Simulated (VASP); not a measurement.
A run of VASP 6.6.1:

The input INCAR:

```
PREC = Accurate
ENCUT = 500
EDIFF = 1E-7
ISMEAR = -1
SIGMA = 0.01
LREAL = F
LASPH = T
NELM = 120
ALGO = Normal
ISIF = 3
LWAVE = F
LCHARG = F
GGA = PE
IBRION = 2
NSW = 80
EDIFFG = -0.02
PSTRESS = 150.0
GGA_COMPAT = F
NELMIN = 4
```

The input KPOINTS:

```
Automatic mesh
0
Gamma
  7 7 7
```

Contents of POSCAR:

```
GaAs
1.0
    3.2600000000      0.0000000000      0.0000000000
    0.0000000000      3.2600000000      0.0000000000
    0.0000000000      0.0000000000      3.2600000000
Ga As
1 1
Direct
    0.0000000000      0.0000000000      0.0000000000
    0.5000000000      0.5000000000      0.5000000000
```

Potentials or basis: VASP PAW PBE potentials, release 64 (Ga_d, As).

Launch:

```console
$ cat potpaw_PBE.64/Ga_d/POTCAR potpaw_PBE.64/As/POTCAR > POTCAR
$ mpirun -np 1 vasp_std > vasp.out
```

Hardware: 1 thread of Intel(R) Xeon(R) Platinum 8488C (Sapphire Rapids) (shared host).

Question: Estimate the wall time of this run.

Answer: It took 13 s on 1 thread of Intel(R) Xeon(R) Platinum 8488C (Sapphire Rapids) (shared host), peak memory 0.14 GiB. Counts: scf iterations 31, k points 20, ion steps 3.
